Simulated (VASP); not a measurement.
Wanted: the native input for a VASP 6.6.1 run.

```yaml
Task: single point
Functional: PBE
Dispersion: D3(BJ)
Potentials_or_basis: VASP PAW PBE potentials, release 64 (Au)
Cutoff: 500 eV
k_mesh: 18 × 18 × 18
Occupations: gaussian, width 0.1 eV
Spin: no spin polarisation
Dipole_correction: no
Further_INCAR_settings: ALGO = Normal; EDIFF = 1e-06; NBANDS = 12
```

The structure of Au lies in POSCAR:

```
Au
1.0
    0.0000000000      2.0516124950      2.0516124950
    2.0516124950      0.0000000000      2.0516124950
    2.0516124950      2.0516124950      0.0000000000
Au
1
Direct
    0.0000000000      0.0000000000      0.0000000000
```

The input as run:

INCAR

```
SYSTEM = Au
PREC = Accurate ; ENCUT = 500
EDIFF = 1E-6 ; ISMEAR = 0
SIGMA = 0.1 ; LREAL = .FALSE.
LASPH = .TRUE. ; NELM = 120
ALGO = Normal ; ISIF = 2
LWAVE = .FALSE. ; LCHARG = .TRUE.
GGA = PE ; IVDW = 12
LELF = .TRUE. ; LVHAR = .TRUE.
NBANDS = 12 ; GGA_COMPAT = .FALSE.
```

KPOINTS

```
Automatic mesh
0
G
  18 18 18
  0 0 0
```

Potentials or basis: VASP PAW PBE potentials, release 64 (Au).

Launch:

```bash
$ cat potpaw_PBE.64/Au/POTCAR > POTCAR
$ mpirun -np 1 vasp_std > vasp.out
```

Results of the run:

The pressure is -0.3 GPa and the band gap on the k mesh is zero (an odd number of electrons rules out a gap without spin polarisation). The dispersion energy per atom is -0.656 eV.

Caveat: spin-orbit coupling is left out, which moves the levels of the heavy elements.

Wall time 29 s on 1 thread of Intel Xeon 8481C, with other jobs on the host, peak memory 0.18 GiB.
